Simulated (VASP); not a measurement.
Write the native input for VASP 6.6.1 that does the following.

| Item | Value |
| --- | --- |
| Task | single point |
| Functional | PBE |
| Potentials or basis | VASP PAW PBE potentials, release 64 (C, Zn) |
| Cutoff | 600 eV |
| k mesh | 8 × 8 × 8 |
| Occupations | fermi-dirac, width 0.02 eV |
| Spin | no spin polarisation |
| Dipole correction | no |
| Further INCAR settings | ALGO = Normal; EDIFF = 1e-06; NBANDS = 21 |

The structure of Zn2C lies in POSCAR:

```
Zn2C
1.0
    0.0000000000      2.6411087890      2.5779490376
    2.6411087890      0.0000000000      2.5779490376
    2.6411087890      2.6411087890      0.0000000000
C Zn
1 2
Direct
    0.0000000000      0.0000000000      0.0000000000
    0.2500000000      0.2500000000      0.2500000000
    0.7500000000      0.7500000000      0.7500000000
```

This cell differs from its parent crystal: biaxial xy strain +2.5%.

These files were run (other wordings do the same):

INCAR

```
ALGO = Normal
EDIFF = 1E-6
ENCUT = 600
GGA = PE
GGA_COMPAT = False
ISIF = 2
ISMEAR = -1
LASPH = True
LCHARG = True
LELF = True
LREAL = False
LVHAR = True
LWAVE = False
NBANDS = 21
NELM = 120
PREC = Accurate
SIGMA = 0.02
```

KPOINTS

```
k-points
0
Gamma
  8 8 8
```

Potentials or basis: VASP PAW PBE potentials, release 64 (C, Zn).

Run with:

```bash
$ cat potpaw_PBE.64/C/POTCAR potpaw_PBE.64/Zn/POTCAR > POTCAR
$ mpirun -np 1 vasp_std > vasp.out
```

Results of the run:

| Property | Result |
| --- | --- |
| Pressure | -1.8 GPa |
| Band gap on the k mesh | 0.12 eV |

Caveat: the cell differs from its parent crystal (biaxial xy strain +2.5%); the stress differs along the axes, from -4 to 2 GPa; the structure was generated, so it needn't be the stable form of Zn2C.

Run time: 94 s on 1 thread of Intel Xeon 8481C, with other jobs on the host, peak memory 0.2 GiB.
